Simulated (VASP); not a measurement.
Input of a VASP 6.6.1 run:

Contents of INCAR:

```
SYSTEM = Cs2LiYbF6
ALGO     = Normal         ! electronic algorithm
EDIFF    = 1E-6           ! SCF threshold, eV
ENCUT    = 520            ! plane-wave cutoff, eV
GGA      = PE             ! functional
ISIF     = 2              ! what is computed and relaxed
ISMEAR   = 1              ! smearing method
LASPH    = .TRUE.         ! aspherical terms in the spheres
LCHARG   = .TRUE.         ! write CHGCAR
LELF     = .TRUE.         ! ELF
LREAL    = .FALSE.        ! projectors in reciprocal space
LVHAR    = .TRUE.       
LWAVE    = .FALSE.        ! write WAVECAR
NBANDS   = 54             ! bands
NELM     = 60             ! most SCF steps
PREC     = Accurate       ! precision mode
SIGMA    = 0.0483         ! smearing width, eV
```

The input KPOINTS:

```
k-points
0
G
  5 5 5
  0 0 0
```

POSCAR

```
Cs2LiYbF6
1.0
    0.0000000000      4.4033604300      4.4033604300
    4.4033604300      0.0000000000      4.4033604300
    4.4033604300      4.4033604300      0.0000000000
F Li Yb Cs
6 1 1 2
Direct
    0.7850000000      0.2150000000      0.2150000000
    0.2150000000      0.7850000000      0.2150000000
    0.2150000000      0.7850000000      0.7850000000
    0.7850000000      0.2150000000      0.7850000000
    0.2150000000      0.2150000000      0.7850000000
    0.7850000000      0.7850000000      0.2150000000
    0.5000000000      0.5000000000      0.5000000000
    0.0000000000      0.0000000000      0.0000000000
    0.2500000000      0.2500000000      0.2500000000
    0.7500000000      0.7500000000      0.7500000000
```

Potentials or basis: VASP PAW PBE potentials, release 64 (F, Li_sv, Yb, Cs_sv).

The run is started by

```console
$ cat potpaw_PBE.64/F/POTCAR potpaw_PBE.64/Li_sv/POTCAR potpaw_PBE.64/Yb/POTCAR potpaw_PBE.64/Cs_sv/POTCAR > POTCAR
$ mpirun -np 1 vasp_std > vasp.out
```

Task: Predict the largest force.

Result: 7.102 eV/Å.

Forces in eV/Å, atoms in the order of the input:
```
F    7.102  0.000  0.000
F    0.000  7.102  0.000
F   -7.102  0.000  0.000
F    0.000 -7.102  0.000
F    0.000  0.000  7.102
F    0.000  0.000 -7.102
Li   0.000  0.000  0.000
Yb   0.000  0.000  0.000
Cs   0.000  0.000  0.000
Cs   0.000  0.000  0.000
```

Caveat: spin-orbit coupling is left out, which moves the levels of the heavy elements; an odd number of electrons without spin polarisation forces a metal; a magnetic or distorted state may lie lower; without U or exact exchange the f levels are misplaced, which can close gaps and shift moments and volumes. Spin polarisation is off, so any magnetic state and its effect on volume and gap are missing.

Timing: the PBE single point behind this (10 atoms in its input) took 2.3 min (wall time) on one MPI rank of AMD EPYC 9R45 (Zen 5). The host was shared with other jobs, which can slow a run.
